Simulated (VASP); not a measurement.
The system is La2O3.

```
La O
1.0
     6.26678    0.00000    0.00000
    -3.13339    5.42719    0.00000
     0.00000    0.00000    3.29977
La O
2 3
Cartesian
  0.0000 3.6181 1.6499
  3.1334 1.8091 1.6499
  1.5416 2.6701 0.0000
  -1.5918 2.7571 0.0000
  3.1836 0.0000 0.0000
```

Base run:

- Program: VASP 6.6.1
- Functional: r2SCAN
- Potentials or basis: VASP PAW PBE potentials, release 64 (La, O)
- Cutoff: 660 eV
- k mesh: 4 × 4 × 6
- Occupations: gaussian, width 0.01 eV
- Spin: no spin polarisation

Its results: band gap on the k mesh 1.89 eV (least direct gap 2.42 eV); pressure 1.0 GPa; largest force 0.052 eV/Å.

Q: The run is repeated on the same cell with these changes: k mesh from 4 × 4 × 6 to 2 × 2 × 3. What comes out?

A: Band gap on the k mesh 2.35 eV (least direct gap 2.41 eV); pressure 0.9 GPa; largest force 0.050 eV/Å.

Caveats: some runs use coarse meshes; the PAW data sets were made with another functional, which shifts forces and pressure a little; spin-orbit coupling is left out, which moves the levels of the heavy elements.

A k mesh can miss the band edges.

Timing: of two timed runs behind this (r2SCAN single point; inputs of 5 atoms), the shorter took 2.8 min of wall time and the longer 7.2 min, on one MPI rank of Intel Xeon 8481C. Launch command: `mpirun -np 1 vasp_std > vasp.out`. The hosts were shared, so the times are rough.
